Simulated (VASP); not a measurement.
Input of a VASP 6.6.1 run:

Contents of INCAR:

```
SYSTEM = Ni5C2
PREC     = Accurate       ! precision mode
ENCUT    = 520            ! plane-wave cutoff, eV
EDIFF    = 1E-6           ! SCF threshold, eV
ISMEAR   = -1             ! smearing method
SIGMA    = 0.05           ! smearing width, eV
LREAL    = .False.        ! projectors in reciprocal space
LASPH    = .True.         ! aspherical terms in the spheres
NELM     = 150            ! most SCF steps
ALGO     = Normal         ! electronic algorithm
ISIF     = 2              ! what is computed and relaxed
LWAVE    = .False.        ! write WAVECAR
LCHARG   = .False.        ! write CHGCAR
ISPIN    = 2              ! spin polarisation
MAGMOM   = 1 1 1 1 1 0 0  ! initial moments
LORBIT   = 11             ! projections on sites
LMAXMIX  = 4              ! l up to which the mixer works
METAGGA  = R2SCAN         ! meta-GGA
LMIXTAU  = .True.       
LUSE_VDW = .True.       
IVDW_NL  = 2            
BPARAM   = 11.95        
CPARAM   = 0.0093       
NBANDS   = 42             ! bands
```

KPOINTS

```
regular mesh
0
Gamma
  12 12 1
  0 0 0
```

Contents of POSCAR:

```
Ni5C2
1.0
    2.4920000000      0.0000000000      0.0000000000
   -1.2460000000      2.1581353062      0.0000000000
    0.0000000000      0.0000000000     23.4860000000
Ni C
5 2
Direct
    0.0000000000      0.0000000000      0.2767606234
    0.3333333333      0.6666666667      0.3633654092
    0.6666666667      0.3333333333      0.4499701950
    0.0000000000      0.0000000000      0.5365749808
    0.3333333333      0.6666666667      0.6231797667
    0.3333333333      0.6666666667      0.7232393766
    0.6666666667      0.3333333333      0.7232393766
```

Potentials or basis: VASP PAW PBE potentials, release 64 (Ni, C).

Command:

```console
$ cat potpaw_PBE.64/Ni/POTCAR potpaw_PBE.64/C/POTCAR > POTCAR
$ mpirun -np 1 vasp_std > vasp.out
```

(1) Predict the site moments.

(2) Predict the largest force.

Answers

(1) Ni +0.81, +0.83, +0.68, +0.84, +0.70; C -0.04, +0.03 μB.

(2) 0.431 eV/Å.

Caveat: the PAW data sets were made with another functional, which shifts forces and pressure a little.

Cost: the VASP run behind this (7 atoms in its input) took 42 min of wall time on one MPI rank of AMD EPYC 9R14 (Zen 4). The host was shared with other jobs, which can slow a run.
